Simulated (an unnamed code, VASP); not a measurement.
BP: VASP beside the unnamed code

```
B P
1.0
    -0.01134    2.26900    2.26900
     2.25766    0.00000    2.25766
     2.26900    2.26900   -0.01134
B P
1 1
Cartesian
  0.0000 0.0000 0.0000
  3.3865 3.4035 3.3865
```

Change from the starting cell: strain -0.0100 x Voigt [0, 0, 0, 0, 1, 0], atoms carried along.

Alike in both runs: task single point; functional PBE; k mesh 10 × 10 × 10; occupations gaussian, width 0.05 eV; no spin polarisation.

|  | VASP | unnamed code |
| --- | --- | --- |
| version | VASP 6.6.1 | unnamed code |
| potentials or method | VASP PAW PBE potentials, release 64 (B, P), cutoff 520 eV | scalar-relativistic, plane waves, PAW |
| valence electrons in the cell | 8 | 8 |

The unnamed code gave:

```
gap on the k mesh at the Fermi level (eV)                     : 1.22
least direct gap on the mesh (eV)                             : 3.29
pressure (GPa)                                                : 1.2
traceless stress, the component that is largest in VASP (GPa) : 2.06
rms of the force components (eV/Å)                            : 0.043
```

Task: What did VASP give for the same quantities?

Result: gap on the k mesh at the Fermi level (eV): 1.22; least direct gap on the mesh (eV): 3.29; pressure (GPa): 0.9; traceless stress, the component that is largest in VASP (GPa): 2.07; rms of the force components (eV/Å): 0.042.

Atom by atom the forces differ by 0.000 eV/Å (rms over components).

How long it took:

- unnamed code: 4.5 s of wall time on 1 thread of an Arm Neoverse V2, started by `dft run input.yaml --threads 1 --pin off --max-ram 2560MiB --backend cpu --events-out ev --progress --plain --runs-dir out`.

Each time is that of a single run on a shared host, so it is rough. A run may also have computed things that aren't shown. The unnamed code was a development build. These times show the scale of the cost.
